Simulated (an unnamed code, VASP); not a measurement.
## One calculation of Ti, two programs

Contents of INCAR:

```
SYSTEM = Ti
PREC = Accurate ; ENCUT = 520
EDIFF = 1E-6 ; ISMEAR = 0
SIGMA = 0.15 ; LREAL = .FALSE.
LASPH = .TRUE. ; NELM = 80
ALGO = Fast ; ISIF = 2
LWAVE = .FALSE. ; LCHARG = .FALSE.
GGA = PE ; NBANDS = 19
```

Contents of KPOINTS:

```
Automatic mesh
0
G
  18 18 10
  0 0 0
```

The input POSCAR:

```
Ti
1.0
    2.9499978604      0.0553124599      0.0000000000
   -1.4270969348      2.5271168583      0.0000000000
    0.0000000000      0.0000000000      4.6860000000
Ti
2
Direct
    0.3333333333      0.6666666667      0.2500000000
    0.6666666667      0.3333333333      0.7500000000
```

Input for the unnamed code:

```yaml
crystal:
  lattice:
    - [2.9499978604, 0.0553124599, 0.0]
    - [-1.4270969348, 2.5271168583, 0.0]
    - [0.0, 0.0, 4.686]
  atoms:
    - { symbol: Ti, position: [0.3333333333, 0.6666666667, 0.25] }
    - { symbol: Ti, position: [0.6666666667, 0.3333333333, 0.75] }
basis:
  ecutwfc: 420
kpoints:
  mp_grid: { grid: [18, 18, 10] }
hamiltonian:
  xc: pbe
scf:
  occupations: { method: gaussian, width: 0.15 }
output:
  forces: true
  stress: true
  eigenvalues: true
```

Change from the starting cell: strain +0.0375 x Voigt [0, 0, 0, 0, 0, 1], atoms carried along.

Alike in both runs: task single point; functional PBE; k mesh 18 × 18 × 10; occupations gaussian, width 0.15 eV; no spin polarisation.

|  | VASP | unnamed code |
| --- | --- | --- |
| version | VASP 6.6.1 | unnamed code |
| potentials or method | VASP PAW PBE potentials, release 64 (Ti_sv) | scalar-relativistic, plane waves, PAW |
| plane-wave cutoff (eV) | 520 | 420 |
| valence electrons in the cell | 24 | 24 |

|  | VASP | unnamed code | unnamed code less VASP |
| --- | --- | --- | --- |
| gap on the k mesh at the Fermi level (eV) | none | none | - |
| pressure (GPa) | -2.2 | -1.6 | +0.60 |
| traceless stress, the component that is largest in VASP (GPa) | -2.33 | -2.35 | -0.020 |
| rms of the force components (eV/Å) | 0.058 | 0.059 | +0.0007 |

Atom by atom the forces differ by 0.001 eV/Å (rms over components). A gap of «none» marks a metal or a gap that the smearing closes. With one functional, cell and mesh, what is left measures potentials, basis and numerics.

Time and hardware:

- unnamed code: 24 s of wall time on 1 thread of an Intel Xeon Platinum 8488C (Sapphire Rapids), started by `dft run input.yaml --threads 1 --pin off --max-ram 2560MiB --backend cpu --events-out ev --progress --plain --runs-dir out`.

Each time is that of a single run on a shared host, so it is rough. A time includes anything else that the run computed. The unnamed code was a development build. These times show the scale of the cost.
